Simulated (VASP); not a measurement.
# Pb2O (P3_121) in VASP: a series of runs

The runs below take Pb2O through single point, with PBE.

Program: VASP 6.6.1. These are calculated values, not measurements. Logs are shortened: lines on timing, memory, paths and dates and some standing lists are left out, and cuts for length are marked.

## 1. The cell of the first run

The structure is trigonal, space group P3_121 (No. 152). Conventional cell: a = 6.495 Å, b = 6.495 Å, c = 7.145 Å, α = 90.00°, β = 90.00°, γ = 120.00°. Within 2.8 Å of Pb (site symmetry 1) lie 2 O at 2.12 to 2.13 Å. Within 2.8 Å of O (site symmetry 2) lie 4 Pb at 2.12 to 2.13 Å.

## 2. Single point, PBE

File INCAR:

```
SYSTEM = Pb2O
PREC = Accurate
ENCUT = 600
EDIFF = 1E-6
ISMEAR = 0
SIGMA = 0.1
LREAL = .FALSE.
LASPH = .TRUE.
NELM = 120
ALGO = Normal
ISIF = 2
LWAVE = .FALSE.
LCHARG = .FALSE.
GGA = PE
NBANDS = 61
GGA_COMPAT = .FALSE.
```

File KPOINTS:

```
Automatic mesh
0
G
  3 3 4
  0 0 0
```

File POSCAR:

```
Pb2O
1.0
    6.4950476644      0.0000000000      0.0000000000
   -3.2475238322      5.6248762761      0.0000000000
    0.0000000000      0.0000000000      7.1454796084
Pb O
6 3
Direct
    0.4150000000      0.2720000000      0.2130000000
    0.7280000000      0.1430000000      0.5463333333
    0.8570000000      0.5850000000      0.8796666667
    0.2720000000      0.4150000000      0.7870000000
    0.1430000000      0.7280000000      0.4536666667
    0.5850000000      0.8570000000      0.1203333333
    0.4650000000      0.0000000000      0.3333333333
    0.0000000000      0.4650000000      0.6666666667
    0.5350000000      0.5350000000      0.0000000000
```

Potentials or basis: VASP PAW PBE potentials, release 64 (Pb_d, O).

Command:

```console
> cat potpaw_PBE.64/Pb_d/POTCAR potpaw_PBE.64/O/POTCAR > POTCAR
> mpirun -np 1 vasp_std > vasp.out
```

OUTCAR:

```text
SYSTEM = Pb2O
   PREC = Accurate
   ENCUT = 600
   EDIFF = 1E-6
   ISMEAR = 0
   LREAL = .FALSE.
   LASPH = .TRUE.
   NELM = 120
   ISIF = 2
   GGA = PE

 ion  position               nearest neighbor table
   1  0.415  0.272  0.213-   9 2.12   7 2.13   4 3.44   6 3.45   6 3.45   3 3.49   2 3.49   5 3.51

   2  0.728  0.143  0.546-   7 2.12   8 2.13   6 3.44   5 3.45   5 3.45   1 3.49   3 3.49   4 3.51

   3  0.857  0.585  0.880-   8 2.12   9 2.13   5 3.44   4 3.45   4 3.45   1 3.49   2 3.49   6 3.51

   4  0.272  0.415  0.787-   9 2.12   8 2.13   1 3.44   3 3.45   3 3.45   6 3.49   5 3.49   2 3.51

   5  0.143  0.728  0.454-   8 2.12   7 2.13   3 3.44   2 3.45   2 3.45   4 3.49   6 3.49   1 3.51

   6  0.585  0.857  0.120-   7 2.12   9 2.13   2 3.44   1 3.45   1 3.45   4 3.49   5 3.49   3 3.51

   7  0.465  0.000  0.333-   6 2.12   2 2.12   1 2.13   5 2.13
   8  0.000  0.465  0.667-   5 2.12   3 2.12   4 2.13   2 2.13
   9  0.535  0.535  0.000-   1 2.12   4 2.12   6 2.13   3 2.13

  LATTYP: Found a hexagonal cell.
 ALAT       =     6.4950476644
 C/A-ratio  =     1.1001427515

  Lattice vectors:

 A1 = (   6.4950476644,   0.0000000000,   0.0000000000)
 A2 = (  -3.2475238322,   5.6248762761,   0.0000000000)
 A3 = (   0.0000000000,   0.0000000000,   7.1454796084)

Analysis of symmetry for initial positions (statically):
=====================================================================
 Subroutine PRICEL returns:
 Original cell was already a primitive cell.

 Routine SETGRP: Setting up the symmetry group for a
 hexagonal supercell.

 Subroutine GETGRP returns: Found  6 space group operations
 (whereof  2 operations were pure point group operations)
 out of a pool of 24 trial point group operations.

The static configuration has the point symmetry C_2 .
 The point group associated with its full space group is D_3 .

Analysis of symmetry for dynamics (positions and initial velocities):
=====================================================================
 Subroutine PRICEL returns:
 Original cell was already a primitive cell.

 Routine SETGRP: Setting up the symmetry group for a
 hexagonal supercell.

 Subroutine GETGRP returns: Found  6 space group operations
 (whereof  2 operations were pure point group operations)
 out of a pool of 24 trial point group operations.

The dynamic configuration has the point symmetry C_2 .
 The point group associated with its full space group is D_3 .

 Subroutine INISYM returns: Found  6 space group operations
 (whereof  2 operations are pure point group operations),
 and found     1 'primitive' translations

----------------------------------------------------------------------------------------

                                     Primitive cell

  volume of cell :     261.0518

  direct lattice vectors                    reciprocal lattice vectors
     6.495047664  0.000000000  0.000000000     0.153963458  0.088890844  0.000000000
    -3.247523832  5.624876276  0.000000000     0.000000000  0.177781688  0.000000000
     0.000000000  0.000000000  7.145479608     0.000000000  0.000000000  0.139948619

  length of vectors
     6.495047664  6.495047664  7.145479608     0.177781688  0.177781688  0.139948619

  position of ions in fractional coordinates (direct lattice)
     0.415000000  0.272000000  0.213000000
     0.728000000  0.143000000  0.546333333
     0.857000000  0.585000000  0.879666667
     0.272000000  0.415000000  0.787000000
     0.143000000  0.728000000  0.453666667
     0.585000000  0.857000000  0.120333333
     0.465000000  0.000000000  0.333333333
     0.000000000  0.465000000  0.666666667
     0.535000000  0.535000000  0.000000000

  ion indices of the primitive-cell ions
   primitive index   ion index
                 1           1
                 2           2
                 3           3
                 4           4
                 5           5
                 6           6
                 7           7
                 8           8
                 9           9

----------------------------------------------------------------------------------------

 KPOINTS: Automatic mesh

Automatic generation of k-mesh.
 Grid dimensions read from file:
 generate k-points for:    3    3    4

 Generating k-lattice:

  Cartesian coordinates                     Fractional coordinates (reciprocal lattice)
     0.051321153  0.029630281  0.000000000     0.333333333  0.000000000  0.000000000
     0.000000000  0.059260563  0.000000000     0.000000000  0.333333333  0.000000000
     0.000000000  0.000000000  0.034987155     0.000000000  0.000000000  0.250000000

  Length of vectors
     0.059260563  0.059260563  0.034987155

  Shift w.r.t. Gamma in fractional coordinates (k-lattice)
     0.000000000  0.000000000  0.000000000

 Subroutine IBZKPT returns following result:
 ===========================================

 Found     10 irreducible k-points:

 Following reciprocal coordinates:
            Coordinates               Weight
  0.000000  0.000000  0.000000      1.000000
  0.333333  0.000000  0.000000      6.000000
  0.333333  0.333333  0.000000      2.000000
  0.000000  0.000000  0.250000      2.000000
  0.333333  0.000000  0.250000      6.000000
  0.000000  0.333333  0.250000      6.000000
  0.333333  0.333333  0.250000      4.000000
  0.000000  0.000000  0.500000      1.000000
  0.333333  0.000000  0.500000      6.000000
  0.333333  0.333333  0.500000      2.000000
   k-points           NKPTS =     10   k-points in BZ     NKDIM =     10   number of bands    NBANDS=     61
   number of dos      NEDOS =    301   number of ions     NIONS =      9
   total plane-waves  NPLWV = 174960
   dimension x,y,z NGX =    54 NGY =   54 NGZ =   60
   dimension x,y,z NGXF=   108 NGYF=  108 NGZF=  120
   ions per type =               6   3
   NGX,Y,Z   is equivalent  to a cutoff of  13.82, 13.82, 13.96 a.u.
   NGXF,Y,Z  is equivalent  to a cutoff of  27.64, 27.64, 27.92 a.u.
 SYSTEM =  Pb2O
   PREC   = accura    normal or accurate (medium, high low for compatibility)
   ISTART =      0    job   : 0-new  1-cont  2-samecut
   ICHARG =      2    charge: 1-file 2-atom 10-const
   ISPIN  =      1    spin polarized calculation?
   LNONCOLLINEAR =      F non collinear calculations
   LSORBIT =      F    spin-orbit coupling
   LASPH  =      T    aspherical Exc in radial PAW
   ENCUT  =  600.0 eV  44.10 Ry    6.64 a.u.  12.97 12.97 14.27*2*pi/ulx,y,z
   NELM   =    120;   NELMIN=  2; NELMDL= -5     # of ELM steps
   EDIFF  = 0.1E-05   stopping-criterion for ELM
   LREAL  =      F    real-space projection
   EDIFFG = 0.1E-04   stopping-criterion for IOM
   NSW    =      0    number of steps for IOM
   IBRION =     -1    ionic relax: 0-MD 1-quasi-New 2-CG
   NFREE  =      0    steps in history (QN), initial steepest desc. (CG)
   ISIF   =      2    stress and relaxation
   ISYM   =      2    0-nonsym 1-usesym 2-fastsym
   POTIM  = 0.5000    time-step for ionic-motion
   TEBEG  =    0.0;   TEEND  =   0.0 temperature during run
   PSTRESS=    0.0 pullay stress
   NELECT =     102.0000    total number of electrons
   NUPDOWN=      -1.0000    fix difference up-down
   EMIN   =  10.00;   EMAX   =-10.00  energy-range for DOS
   EFERMI =   0.00;   METHOD = LEGACY
   ISMEAR =     0;   SIGMA  =   0.10  broadening in eV -4-tet -1-fermi 0-gaus
   EFERMI_NEDOS =   21; number of points for ismear=-14 and -15
   IALGO  =     38    algorithm
   IMIX   =      4    mixing-type and parameters
     AMIX     =   0.40;   BMIX     =  1.00
     AMIX_MAG =   1.60;   BMIX_MAG =  1.00
  volume/ion in A,a.u.               =      29.01       195.74
  Fermi-wavevector in a.u.,A,eV,Ry     =   1.196831  2.261682 19.489030  1.432403
  Thomas-Fermi vector in A             =   2.332761
   LORBIT       =      0    0 simple, 1 ext, 2 COOP (PROOUT), +10 PAW based schemes
   GGA     = PE    functional components
   LHFCALC =     F    Hartree Fock is set to
   AEXX    =    0.0000 exact exchange contribution
   IVDW    =     0    specifies the selected vdW correction
   LEPSILON=     F    determine dielectric tensor
   LRPA    =     F    only Hartree local field effects (RPA)
 non-spin polarized calculation
 Gauss-broadening in eV      SIGMA  =   0.10
  energy-cutoff  :      600.00
  volume of cell :      261.05
 maximum number of plane-waves:      8740
 NGX is ok and might be reduce to    54
   NGX = 25   NGY = 25   NGZ = 29

 number of electron     101.9999994 magnetization

 Free energy of the ion-electron system (eV)
  ---------------------------------------------------
  ext. energy  EPLUGINS =         0.00000000
  ---------------------------------------------------
  free energy    TOTEN  =       -33.09186992 eV

  energy without entropy =      -33.05929618  energy(sigma->0) =      -33.07558305

 E-fermi :   4.6550     XC(G=0):  -8.8435

 val. band max:        4.6170387455   @ k =   0.3333   0.0000   0.5000
 cond. band min:       4.6740921510   @ k =   0.3333   0.0000   0.2500
 fundamental gap:      0.0570534055
 Fermi energy:         4.6549755405

 k-point     1 :       0.0000    0.0000    0.0000
  band No.  band energies     occupation
      1     -16.7068      2.00000
      2     -16.0841      2.00000
      3     -16.0841      2.00000
      4     -12.6016      2.00000
      5     -12.6016      2.00000
      6     -12.5125      2.00000
[... 53 lines left out ...]
     60       7.2028      0.00000
     61       9.2200      0.00000

 k-point     2 :       0.3333    0.0000    0.0000
  band No.  band energies     occupation
      1     -16.5876      2.00000
      2     -16.2327      2.00000
      3     -16.0893      2.00000
      4     -12.5692      2.00000
      5     -12.5434      2.00000
      6     -12.5206      2.00000
[... 501 lines left out ...]
     60       8.0267      0.00000
     61       8.3965      0.00000

 k-point    10 :       0.3333    0.3333    0.5000
  band No.  band energies     occupation
      1     -16.5225      2.00000
      2     -16.2011      2.00000
      3     -16.2011      2.00000
      4     -12.5805      2.00000
      5     -12.5805      2.00000
      6     -12.4674      2.00000
[... 53 lines left out ...]
     60       7.5600      0.00000
     61       9.4191      0.00000

------------------------ aborting loop because EDIFF is reached ----------------------------------------

  FORCE on cell =-STRESS in cart. coord.  units (eV):
  Direction    XX          YY          ZZ          XY          YZ          ZX
  --------------------------------------------------------------------------------------
  -------------------------------------------------------------------------------------
  Total       28.7386311     28.7386311     29.0337054      0.0000000      0.0000000      0.0000000
  in kB      176.3802520    176.3802520    178.1912389      0.0000000      0.0000000      0.0000000
  external PRESSURE =     176.9839143 kB  Pullay stress =       0.0000000 kB

 VOLUME and BASIS-vectors are now :
 -----------------------------------------------------------------------------
  energy-cutoff  :      600.00
  volume of cell :      261.05
      direct lattice vectors                 reciprocal lattice vectors
     6.495047664  0.000000000  0.000000000     0.153963458  0.088890844  0.000000000
    -3.247523832  5.624876276  0.000000000     0.000000000  0.177781688  0.000000000
     0.000000000  0.000000000  7.145479608     0.000000000  0.000000000  0.139948619

 POSITION                                       TOTAL-FORCE (eV/Angst)
 -----------------------------------------------------------------------------------
      1.81212      1.52997      1.52199        -2.709982     -0.016336      1.581104
      4.26400      0.80436      3.90381         1.369138     -2.338746      1.581104
      3.66645      3.29055      6.28564         1.340844      2.355081      1.581104
      0.41893      2.33432      5.62349         1.340844     -2.355081     -1.581104
     -1.43541      4.09491      3.24167        -2.709982      0.016336     -1.581104
      1.01647      4.82052      0.85984         1.369138      2.338746     -1.581104
      3.02020      0.00000      2.38183         0.177479      0.000000      0.000000
     -1.51010      2.61557      4.76365        -0.088739      0.153701     -0.000000
      1.73743      3.00931      0.00000        -0.088739     -0.153701      0.000000
 -----------------------------------------------------------------------------------
    total drift:                                0.000000     -0.000000      0.000000

  FREE ENERGIE OF THE ION-ELECTRON SYSTEM (eV)
  ---------------------------------------------------
  free  energy   TOTEN  =       -33.0918699237 eV

  energy  without entropy=      -33.0592961835  energy(sigma->0) =      -33.07558305
```

It took 7.2 min on 1 thread of Oxide Virtual Turin-like, shared host; peak memory 0.46 GiB.

What came out:

```yaml
Free_energy: -33.0919 eV
Pressure: 17.7 GPa
Largest_force: 3.138 eV/Å
Band_gap_on_the_k_mesh: zero (bands 51 and 52 overlap by 0.12 eV)
```

Forces on the atoms (eV/Å):
```
Pb  -2.710 -0.016  1.581
Pb   1.369 -2.339  1.581
Pb   1.341  2.355  1.581
Pb   1.341 -2.355 -1.581
Pb  -2.710  0.016 -1.581
Pb   1.369  2.339 -1.581
O    0.177  0.000  0.000
O   -0.089  0.154  0.000
O   -0.089 -0.154  0.000
```

Caveat: the k points lie up to 0.37 Å⁻¹ apart; semilocal functionals underestimate gaps, and a narrow one can read as zero; spin-orbit coupling is left out, which moves the levels of the heavy elements; forces of over 1 eV/Å act on the atoms, so gaps and moduli don't describe the material at rest.

## 3. Single point, PBE

This run uses another cell than the first one, of 24.68 Å³/atom.

File INCAR:

```
SYSTEM = Pb2O
ALGO = Normal ; EDIFF = 1E-6
ENCUT = 600 ; GGA = PE
GGA_COMPAT = .False. ; ISIF = 2
ISMEAR = 0 ; LASPH = .True.
LCHARG = .True. ; LELF = .True.
LREAL = .False. ; LVHAR = .True.
LWAVE = .False. ; NBANDS = 61
NELM = 120 ; PREC = Accurate
SIGMA = 0.1
```

File KPOINTS:

```
k-points
0
Gamma
  3 3 4
  0 0 0
```

File POSCAR:

```
Pb2O
1.0
    5.9431045206      0.0000000000      0.0000000000
   -2.9715522603      5.1468794922      0.0000000000
    0.0000000000      0.0000000000      7.2615076520
Pb O
6 3
Direct
    0.3042681035      0.3206718190      0.2535826965
    0.6793281810     -0.0164037156      0.5869160298
    1.0164037156      0.6957318965      0.9202493632
    0.3206718190      0.3042681035      0.7464173035
   -0.0164037156      0.6793281810      0.4130839702
    0.6957318965      1.0164037156      0.0797506368
    0.4161762640      0.0000000000      0.3333333333
    0.0000000000      0.4161762640      0.6666666667
    0.5838237360      0.5838237360      0.0000000000
```

Potentials or basis: VASP PAW PBE potentials, release 64 (Pb_d, O).

Command:

```console
> cat potpaw_PBE.64/Pb_d/POTCAR potpaw_PBE.64/O/POTCAR > POTCAR
> mpirun -np 1 vasp_std > vasp.out
```

It took 5.4 min on 1 thread of Oxide Virtual Turin-like, shared host; peak memory 0.37 GiB.

Results (log left out):

```
Free energy            : -40.5322 eV
Pressure               : -0.2 GPa
Largest force          : 0.034 eV/Å
Band gap on the k mesh : 0.16 eV (least direct gap 0.25 eV)
```

Forces in eV/Å, atoms in the order of the input:
```
Pb   0.012  0.014  0.016
Pb  -0.018  0.003  0.016
Pb   0.006 -0.017  0.016
Pb   0.006  0.017 -0.016
Pb   0.012 -0.014 -0.016
Pb  -0.018 -0.003 -0.016
O    0.034  0.000  0.000
O   -0.017  0.029  0.000
O   -0.017 -0.029  0.000
```

Levels at points of the mesh, in eV from the valence-band top:
```tsv
k point	band 47	band 48	band 49	band 50	band 51	band 52	band 53	band 54	band 55	band 56
(0.00, 0.00, 0.00)	-2.60	-2.60	-1.55	-0.26	-0.26	0.16	0.16	1.83	1.83	2.42
(0.00, 0.00, 0.50)	-2.67	-2.67	-0.82	-0.42	-0.42	0.90	0.90	0.97	1.82	1.82
```

Caveat: spin-orbit coupling is left out, which moves the levels of the heavy elements.

(Part 1 of 2 ends here.)

The gap in the log of VASP goes by the Fermi energy; the results here count the filled bands.